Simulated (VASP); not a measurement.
# Ge in VASP: single point with LDA

Aim: the single point of Ge with LDA.

All numbers are computed with VASP 6.6.1; they aren't measurements. Logs are shortened: lines on timing, memory, paths and dates and some standing lists are left out, and cuts for length are marked.

## 1. The cell of the first run

The cell holds a sheet with vacuum, 2 atoms: a = 3.952 Å, b = 3.952 Å, c = 25.160 Å, α = 90.00°, β = 90.00°, γ = 120.00°.

## 2. Single point, LDA

Contents of INCAR:

```
SYSTEM = Ge
PREC = Accurate ; ENCUT = 410
EDIFF = 1E-6 ; ISMEAR = 0
SIGMA = 0.03 ; LREAL = .False.
LASPH = .True. ; NELM = 120
ALGO = Normal ; ISIF = 2
LWAVE = .False. ; LCHARG = .False.
LDIPOL = .True. ; IDIPOL = 3
DIPOL = 0.5 0.5 0.292 ; GGA = CA
NBANDS = 21 ; GGA_COMPAT = .False.
NELMDL = -8
```

Contents of KPOINTS:

```
regular mesh
0
Gamma
  12 12 1
  0 0 0
```

Contents of POSCAR:

```
Ge
1.0
    3.9515200733      0.0000000000      0.0000000000
   -1.9757600367      3.4221167670      0.0000000000
    0.0000000000      0.0000000000     25.1599999975
Ge
2
Direct
    0.3333333333      0.6666666667      0.2790766477
    0.6666666667      0.3333333333      0.3043891711
```

Potentials or basis: VASP PAW LDA potentials, release 64 (Ge_d).

Command:

```bash
> cat potpaw_LDA.64/Ge_d/POTCAR > POTCAR
> mpirun -np 1 vasp_std > vasp.out
```

OUTCAR:

```text
SYSTEM = Ge
   PREC = Accurate
   ENCUT = 410
   EDIFF = 1E-6
   ISMEAR = 0
   LREAL = .False.
   LASPH = .True.
   NELM = 120
   ISIF = 2
   GGA = CA
   NELMDL = -8

 ion  position               nearest neighbor table
   1  0.333  0.667  0.279-   2 2.37   2 2.37   2 2.37
   2  0.667  0.333  0.304-   1 2.37   1 2.37   1 2.37

  LATTYP: Found a hexagonal cell.
 ALAT       =     3.9515200733
 C/A-ratio  =     6.3671699829

  Lattice vectors:

 A1 = (   3.9515200733,   0.0000000000,   0.0000000000)
 A2 = (  -1.9757600367,   3.4221167670,   0.0000000000)
 A3 = (   0.0000000000,   0.0000000000,  25.1599999975)

Analysis of symmetry for initial positions (statically):
=====================================================================
 Subroutine PRICEL returns:
 Original cell was already a primitive cell.

 Routine SETGRP: Setting up the symmetry group for a
 hexagonal supercell.

 Subroutine GETGRP returns: Found 12 space group operations
 (whereof  6 operations were pure point group operations)
 out of a pool of 24 trial point group operations.

The static configuration has the point symmetry C_3v.
 The point group associated with its full space group is D_3d.

Analysis of symmetry for dynamics (positions and initial velocities):
=====================================================================
 Subroutine PRICEL returns:
 Original cell was already a primitive cell.

 Routine SETGRP: Setting up the symmetry group for a
 hexagonal supercell.

 Subroutine GETGRP returns: Found 12 space group operations
 (whereof  6 operations were pure point group operations)
 out of a pool of 24 trial point group operations.

The dynamic configuration has the point symmetry C_3v.
 The point group associated with its full space group is D_3d.

 Subroutine INISYM returns: Found 12 space group operations
 (whereof  6 operations are pure point group operations),
 and found     1 'primitive' translations

----------------------------------------------------------------------------------------

                                     Primitive cell

  volume of cell :     340.2277

  direct lattice vectors                    reciprocal lattice vectors
     3.951520073  0.000000000  0.000000000     0.253067169  0.146108398  0.000000000
    -1.975760037  3.422116767  0.000000000     0.000000000  0.292216797  0.000000000
     0.000000000  0.000000000 25.159999998     0.000000000  0.000000000  0.039745628

  length of vectors
     3.951520073  3.951520073 25.159999998     0.292216797  0.292216797  0.039745628

  position of ions in fractional coordinates (direct lattice)
     0.333333333  0.666666667  0.279076648
     0.666666667  0.333333333  0.304389171

  ion indices of the primitive-cell ions
   primitive index   ion index
                 1           1
                 2           2

----------------------------------------------------------------------------------------

 KPOINTS: regular mesh

Automatic generation of k-mesh.
 Grid dimensions read from file:
 generate k-points for:   12   12    1

 Generating k-lattice:

  Cartesian coordinates                     Fractional coordinates (reciprocal lattice)
     0.021088931  0.012175700  0.000000000     0.083333333  0.000000000  0.000000000
     0.000000000  0.024351400  0.000000000     0.000000000  0.083333333  0.000000000
     0.000000000  0.000000000  0.039745628     0.000000000  0.000000000  1.000000000

  Length of vectors
     0.024351400  0.024351400  0.039745628

  Shift w.r.t. Gamma in fractional coordinates (k-lattice)
     0.000000000  0.000000000  0.000000000

 Subroutine IBZKPT returns following result:
 ===========================================

 Found     19 irreducible k-points:

 Following reciprocal coordinates:
            Coordinates               Weight
  0.000000  0.000000  0.000000      1.000000
  0.083333  0.000000  0.000000      6.000000
  0.166667  0.000000  0.000000      6.000000
  0.250000  0.000000  0.000000      6.000000
  0.333333 -0.000000  0.000000      6.000000
  0.416667  0.000000  0.000000      6.000000
[... 11 lines left out ...]
  0.333333  0.250000  0.000000     12.000000
  0.333333  0.333333  0.000000      2.000000
   k-points           NKPTS =     19   k-points in BZ     NKDIM =     19   number of bands    NBANDS=     21
   number of dos      NEDOS =    301   number of ions     NIONS =      2
   total plane-waves  NPLWV = 131712
   dimension x,y,z NGX =    28 NGY =   28 NGZ =  168
   dimension x,y,z NGXF=    56 NGYF=   56 NGZF=  336
   ions per type =               2
   NGX,Y,Z   is equivalent  to a cutoff of  11.78, 11.78, 11.10 a.u.
   NGXF,Y,Z  is equivalent  to a cutoff of  23.56, 23.56, 22.20 a.u.
 SYSTEM =  Ge
   PREC   = accura    normal or accurate (medium, high low for compatibility)
   ISTART =      0    job   : 0-new  1-cont  2-samecut
   ICHARG =      2    charge: 1-file 2-atom 10-const
   ISPIN  =      1    spin polarized calculation?
   LNONCOLLINEAR =      F non collinear calculations
   LSORBIT =      F    spin-orbit coupling
   LASPH  =      T    aspherical Exc in radial PAW
   ENCUT  =  410.0 eV  30.13 Ry    5.49 a.u.   6.52  6.52 41.54*2*pi/ulx,y,z
   NELM   =    120;   NELMIN=  2; NELMDL= -8     # of ELM steps
   EDIFF  = 0.1E-05   stopping-criterion for ELM
   LREAL  =      F    real-space projection
   EDIFFG = 0.1E-04   stopping-criterion for IOM
   NSW    =      0    number of steps for IOM
   IBRION =     -1    ionic relax: 0-MD 1-quasi-New 2-CG
   NFREE  =      0    steps in history (QN), initial steepest desc. (CG)
   ISIF   =      2    stress and relaxation
   ISYM   =      2    0-nonsym 1-usesym 2-fastsym
   POTIM  = 0.5000    time-step for ionic-motion
   TEBEG  =    0.0;   TEEND  =   0.0 temperature during run
   PSTRESS=    0.0 pullay stress
   NELECT =      28.0000    total number of electrons
   NUPDOWN=      -1.0000    fix difference up-down
   EMIN   =  10.00;   EMAX   =-10.00  energy-range for DOS
   EFERMI =   0.00;   METHOD = LEGACY
   ISMEAR =     0;   SIGMA  =   0.03  broadening in eV -4-tet -1-fermi 0-gaus
   EFERMI_NEDOS =   21; number of points for ismear=-14 and -15
   IALGO  =     38    algorithm
   IMIX   =      4    mixing-type and parameters
     AMIX     =   0.40;   BMIX     =  1.00
     AMIX_MAG =   1.60;   BMIX_MAG =  1.00
  volume/ion in A,a.u.               =     170.11      1147.98
  Fermi-wavevector in a.u.,A,eV,Ry     =   0.712094  1.345663  6.899223  0.507079
  Thomas-Fermi vector in A             =   1.799379
   LORBIT       =      0    0 simple, 1 ext, 2 COOP (PROOUT), +10 PAW based schemes
   GGA     = CA    functional components
   LHFCALC =     F    Hartree Fock is set to
   AEXX    =    0.0000 exact exchange contribution
   IVDW    =     0    specifies the selected vdW correction
   LEPSILON=     F    determine dielectric tensor
   LRPA    =     F    only Hartree local field effects (RPA)
 non-spin polarized calculation
 Gauss-broadening in eV      SIGMA  =   0.03
  energy-cutoff  :      410.00
  volume of cell :      340.23
 maximum number of plane-waves:      6491
 NGX is ok and might be reduce to    28

 dipolmoment           0.000000      0.000000      0.000000 electrons x Angstroem

 number of electron      27.9999984 magnetization

 dipolmoment           0.000000      0.000000     -0.000000 electrons x Angstroem

 Free energy of the ion-electron system (eV)
  ---------------------------------------------------
  ext. energy  EPLUGINS =         0.00000000
  ---------------------------------------------------
  free energy    TOTEN  =        -9.15507718 eV

  energy without entropy =       -9.15460702  energy(sigma->0) =       -9.15484210

 E-fermi :  -3.4840     XC(G=0):  -1.9083

 val. band max:       -3.4840053673   @ k =   0.3333   0.3333   0.0000
 cond. band min:      -3.4840032858   @ k =   0.3333   0.3333   0.0000
 fundamental gap:      0.0000020815
 Fermi energy:        -3.4840043264

 k-point     1 :       0.0000    0.0000    0.0000
  band No.  band energies     occupation
      1     -28.1850      2.00000
      2     -28.1850      2.00000
      3     -28.1260      2.00000
      4     -28.1260      2.00000
      5     -28.1184      2.00000
      6     -28.0214      2.00000
[... 13 lines left out ...]
     20       1.2209      0.00000
     21       1.7228      0.00000

 k-point     2 :       0.0833    0.0000    0.0000
  band No.  band energies     occupation
      1     -28.1900      2.00000
      2     -28.1895      2.00000
      3     -28.1319      2.00000
      4     -28.1204      2.00000
      5     -28.1089      2.00000
      6     -28.0173      2.00000
[... 13 lines left out ...]
     20       1.3033      0.00000
     21       1.7632      0.00000

 k-point     3 :       0.1667    0.0000    0.0000
  band No.  band energies     occupation
      1     -28.1995      2.00000
      2     -28.1987      2.00000
      3     -28.1410      2.00000
      4     -28.1085      2.00000
      5     -28.0945      2.00000
      6     -28.0064      2.00000
[... 13 lines left out ...]
     20       1.5932      0.00000
     21       1.8728      0.00000
[... 337 lines left out ...]
 k-point    18 :       0.3333    0.2500    0.0000
  band No.  band energies     occupation
      1     -28.2476      2.00000
      2     -28.1901      2.00000
      3     -28.1821      2.00000
      4     -28.0788      2.00000
      5     -28.0263      2.00000
      6     -28.0022      2.00000
[... 13 lines left out ...]
     20       3.8193      0.00000
     21       4.3103      0.00000

 k-point    19 :       0.3333    0.3333    0.0000
  band No.  band energies     occupation
      1     -28.2514      2.00000
      2     -28.1858      2.00000
      3     -28.1858      2.00000
      4     -28.0761      2.00000
      5     -28.0085      2.00000
      6     -28.0085      2.00000
[... 13 lines left out ...]
     20       3.5080      0.00000
     21       3.6380      0.00000

------------------------ aborting loop because EDIFF is reached ----------------------------------------

 vacuum level on the upper side and lower side of the slab       (xc-potential included)        -0.007        -0.007

  FORCE on cell =-STRESS in cart. coord.  units (eV):
  Direction    XX          YY          ZZ          XY          YZ          ZX
  --------------------------------------------------------------------------------------
  -------------------------------------------------------------------------------------
  Total       -0.0581287     -0.0581287     -0.1100592      0.0000000     -0.0000000      0.0000000
  in kB       -0.2737359     -0.2737359     -0.5182835      0.0000000     -0.0000000      0.0000000
  external PRESSURE =      -0.3552518 kB  Pullay stress =       0.0000000 kB

 VOLUME and BASIS-vectors are now :
 -----------------------------------------------------------------------------
  energy-cutoff  :      410.00
  volume of cell :      340.23
      direct lattice vectors                 reciprocal lattice vectors
     3.951520073  0.000000000  0.000000000     0.253067169  0.146108398  0.000000000
    -1.975760037  3.422116767  0.000000000     0.000000000  0.292216797  0.000000000
     0.000000000  0.000000000 25.159999998     0.000000000  0.000000000  0.039745628

 POSITION                                       TOTAL-FORCE (eV/Angst)
 -----------------------------------------------------------------------------------
     -0.00000      2.28141      7.02157        -0.000000     -0.000000     -0.003325
      1.97576      1.14071      7.65843         0.000000      0.000000      0.003325
 -----------------------------------------------------------------------------------
    total drift:                                0.000000     -0.000000      0.000013

  FREE ENERGIE OF THE ION-ELECTRON SYSTEM (eV)
  ---------------------------------------------------
  free  energy   TOTEN  =        -9.1550771773 eV

  energy  without entropy=       -9.1546070193  energy(sigma->0) =       -9.15484210

 vacuum level on the upper side and lower side of the slab         1.210         1.210
```

Wall time 2.7 min (1 thread of Intel Xeon (Emerald Rapids), shared host); peak memory 0.3 GiB.

What came out:

```yaml
Free_energy: -9.1551 eV
Largest_force: 0.003 eV/Å
Band_gap_on_the_k_mesh: zero (filled and empty bands touch)
```

Forces on the atoms (eV/Å):
```
Ge   0.000  0.000 -0.003
Ge   0.000  0.000  0.003
```
